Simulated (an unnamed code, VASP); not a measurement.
# Two plane-wave programs on PbF2

```
Pb F
1.0
     0.00000    2.98149    2.98149
     2.98149    0.00000    2.98149
     2.98149    2.98149    0.00000
Pb F
1 2
Direct
  0.00000 0.00000 0.00000
  0.25000 0.25000 0.25000
  0.75000 0.75000 0.75000
```

Alike in both runs: task single point; functional r2SCAN; k mesh 6 × 6 × 6; occupations gaussian, width 0.05 eV; no spin polarisation.

|  | VASP | unnamed code |
| --- | --- | --- |
| version | VASP 6.6.1 | unnamed code |
| potentials or method | VASP PAW PBE potentials, release 64 (Pb_d, F) | scalar-relativistic, plane waves, PAW |
| plane-wave cutoff (eV) | 660 | 500 |
| valence electrons in the cell | 28 | 28 |

VASP gave:

- gap on the k mesh at the Fermi level (eV): 4.97
- least direct gap on the mesh (eV): 5.08
- pressure (GPa): -1.7

Problem. Which values does the unnamed code return?

Solution. gap on the k mesh at the Fermi level (eV): 4.96; least direct gap on the mesh (eV): 5.08; pressure (GPa): -1.5.

VASP's potentials were made for PBE, not for r2SCAN.

Neither program's run includes spin-orbit coupling.

Cost of the runs:

- unnamed code: 1.7 s of wall time on 1 thread of an Intel Xeon 6975P-C (Granite Rapids), started by `dft run input.yaml --threads 1 --pin off --max-ram 2560MiB --backend cpu --events-out ev --progress --plain --runs-dir out`.

Each time is that of a single run on a shared host, so it is rough. A time includes anything else that the run computed. The unnamed code was a development build. These times show the scale of the cost.
